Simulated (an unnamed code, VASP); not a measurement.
# One calculation of Ti2Co, two programs

File INCAR:

```
ALGO = All ; EDIFF = 1E-6
ENCUT = 550 ; GGA = PS
GGA_COMPAT = False ; ISEARCH = 1
ISIF = 2 ; ISMEAR = 0
KPAR = 4 ; LASPH = True
LCHARG = True ; LREAL = False
LVHAR = True ; LWAVE = False
NBANDS = 42 ; NELM = 300
PREC = Accurate ; SIGMA = 0.1
```

Contents of KPOINTS:

```
k-points
0
Gamma
  10 10 10
```

Contents of POSCAR:

```
Ti2Co
1.0
    0.0000000000      3.3195214520      3.3195214520
    3.3195214520      0.0000000000      3.3195214520
    3.3195214520      3.3195214520      0.0000000000
Ti Co
4 2
Direct
    0.1250000000      0.1250000000      0.1250000000
    0.6250000000      0.1250000000      0.1250000000
    0.1250000000      0.1250000000      0.6250000000
    0.1250000000      0.6250000000      0.1250000000
    0.5000000000      0.5000000000      0.5000000000
    0.7500000000      0.7500000000      0.7500000000
```

Input for the unnamed code:

```yaml
crystal:
  lattice:
    - [0.0, 3.319521452, 3.319521452]
    - [3.319521452, 0.0, 3.319521452]
    - [3.319521452, 3.319521452, 0.0]
  atoms:
    - { symbol: Ti, position: [0.125, 0.125, 0.125] }
    - { symbol: Ti, position: [0.625, 0.125, 0.125] }
    - { symbol: Ti, position: [0.125, 0.125, 0.625] }
    - { symbol: Ti, position: [0.125, 0.625, 0.125] }
    - { symbol: Co, position: [0.5, 0.5, 0.5] }
    - { symbol: Co, position: [0.75, 0.75, 0.75] }
basis:
  ecutwfc: 420
kpoints:
  mp_grid: { grid: [10, 10, 10] }
hamiltonian:
  xc: pbesol
scf:
  occupations: { method: gaussian, width: 0.1 }
  lower_state_search: "off"
output:
  forces: true
  stress: true
  eigenvalues: true
```

Alike in both runs: task single point; functional PBEsol; k mesh 10 × 10 × 10; occupations gaussian, width 0.1 eV; no spin polarisation.

```csv
,VASP,unnamed code
version,VASP 6.6.1,unnamed code
potentials or method,"VASP PAW PBE potentials, release 64 (Ti_sv, Co)","scalar-relativistic, plane waves, PAW"
plane-wave cutoff (eV),550,420
valence electrons in the cell,66,82
```

VASP gave:

```
gap on the k mesh at the Fermi level (eV) : none
pressure (GPa)                            : 23.8
```

Q: Which values does the unnamed code return?

A: gap on the k mesh at the Fermi level (eV): none; pressure (GPa): 23.9.

VASP's potentials were made for PBE, not for PBEsol. A gap of «none» marks a metal or a gap that the smearing closes. With one functional, cell and mesh, what is left measures potentials, basis and numerics. VASP's potentials hold 66 valence electrons a cell and the unnamed code's 82, so a difference there can come from the potentials and not from the codes.

Run times:

|  | unnamed code | VASP |
| --- | --- | --- |
| wall time | 12 s | not given |
| run on | 1 thread | 4 cores (one MPI rank each) |
| processor | Arm Neoverse V1 | Intel Xeon Platinum 8259CL (Skylake/Cascade Lake) |
| launch command | `dft run input.yaml --threads 1 --pin off --max-ram 2560MiB --backend cpu --events-out ev --progress --plain --runs-dir out` | `mpirun -np 4 vasp_std > vasp.out` |

Each time is that of a single run on a shared host, so it is rough. A run may also have computed things that aren't shown. The unnamed code was a development build. These times show the scale of the cost.
